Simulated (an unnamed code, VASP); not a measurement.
## MoS2 in VASP and in the unnamed code

The input POSCAR:

```
MoS2
1.0
    3.1730199293      0.0000000000      0.0000000000
   -1.5865099647      2.7479158655      0.0000000000
    0.0000000000      0.0000000000     12.6846138784
Mo S
2 4
Direct
    0.3333333333      0.6666666667      0.2500000000
    0.6666666667      0.3333333333      0.7500000000
    0.6666666667      0.3333333333      0.3727701641
    0.6666666667      0.3333333333      0.1272298359
    0.3333333333      0.6666666667      0.8727701641
    0.3333333333      0.6666666667      0.6272298359
```

File INCAR.step1:

```
SYSTEM = MoS2
  PREC = Accurate
  ENCUT = 520
  ISMEAR = 0
  SIGMA = 0.01
  LREAL = .False.
  LASPH = .True.
  NELM = 80
  NBANDS = 35
  GGA = PE
  ALGO = Normal
  EDIFF = 1E-4
  LWAVE = .True.
  LCHARG = .False.
```

File INCAR.step2:

```
SYSTEM = MoS2
  PREC = Accurate
  ENCUT = 520
  EDIFF = 1E-7
  ISMEAR = 0
  SIGMA = 0.01
  LREAL = .False.
  LASPH = .True.
  NELM = 80
  ALGO = Normal
  ISIF = 2
  LWAVE = .False.
  LCHARG = .True.
  METAGGA = R2SCAN
  LMIXTAU = .True.
  LELF = .True.
  LVHAR = .True.
  NBANDS = 35
  ISTART = 1
```

File KPOINTS:

```
Automatic mesh
0
Gamma
  12 12 2
  0 0 0
```

Input for the unnamed code:

```yaml
crystal:
  lattice:
    - [3.1730199293, 0.0, 0.0]
    - [-1.5865099647, 2.7479158655, 0.0]
    - [0.0, 0.0, 12.6846138784]
  atoms:
    - { symbol: Mo, position: [0.3333333333, 0.6666666667, 0.25] }
    - { symbol: Mo, position: [0.6666666667, 0.3333333333, 0.75] }
    - { symbol: S, position: [0.6666666667, 0.3333333333, 0.3727701641] }
    - { symbol: S, position: [0.6666666667, 0.3333333333, 0.1272298359] }
    - { symbol: S, position: [0.3333333333, 0.6666666667, 0.8727701641] }
    - { symbol: S, position: [0.3333333333, 0.6666666667, 0.6272298359] }
kpoints:
  mp_grid: { grid: [12, 12, 2] }
  band_path:
    path:
      - [0.0, 0.0, 0.0]
      - [0.5, 0.0, 0.0]
      - [0.3333333333, 0.3333333333, 0.0]
      - [0.0, 0.0, 0.5]
      - [0.5, 0.0, 0.5]
      - [0.3333333333, 0.3333333333, 0.5]
      - [0.174479, 0.177083, 0.0]
    npoints: 1
hamiltonian:
  xc: r2scan
scf:
  occupations: { method: fixed }
  n_extra_bands: 5
output:
  forces: true
  stress: true
  eigenvalues: true
```

Change from the starting cell: uniaxial_z strain +2.0%.

Alike in both runs: task single point; functional r2SCAN; k mesh 12 × 12 × 2; no spin polarisation.

|  | VASP | unnamed code |
| --- | --- | --- |
| version | VASP 6.6.1 | unnamed code |
| potentials or method | VASP PAW PBE potentials, release 64 (Mo_sv, S) | plane waves, PAW |
| plane-wave cutoff (eV) | 520 | 500 |
| occupations | gaussian, width 0.01 eV | fixed |
| valence electrons in the cell | 52 | 52 |

The unnamed code gave:

| Property | Result |
| --- | --- |
| gap on the k mesh at the Fermi level (eV) | 1.15 |
| pressure (GPa) | 0.8 |
| traceless stress, the component that is largest in VASP (GPa) | -0.50 |
| rms of the force components (eV/Å) | 0.023 |

Task: Estimate VASP's values.

Result: gap on the k mesh at the Fermi level (eV): 1.16; pressure (GPa): 0.8; traceless stress, the component that is largest in VASP (GPa): -0.56; rms of the force components (eV/Å): 0.021.

VASP's potentials were made for PBE, not for r2SCAN. Atom by atom the forces differ by 0.002 eV/Å (rms over components).

Cost of the runs:

- unnamed code: 6.4 s of wall time on 2 threads of an AMD EPYC 7R13 (Zen 3), started by `dft run input.yaml --threads 2 --pin off --max-ram 20275MiB --backend cpu --events-out ev --progress --plain --runs-dir out`.

Each run was timed once on a host shared with other jobs, which can slow it. A run may also have computed things that aren't shown. The unnamed code was a development build. These times show the scale of the cost.
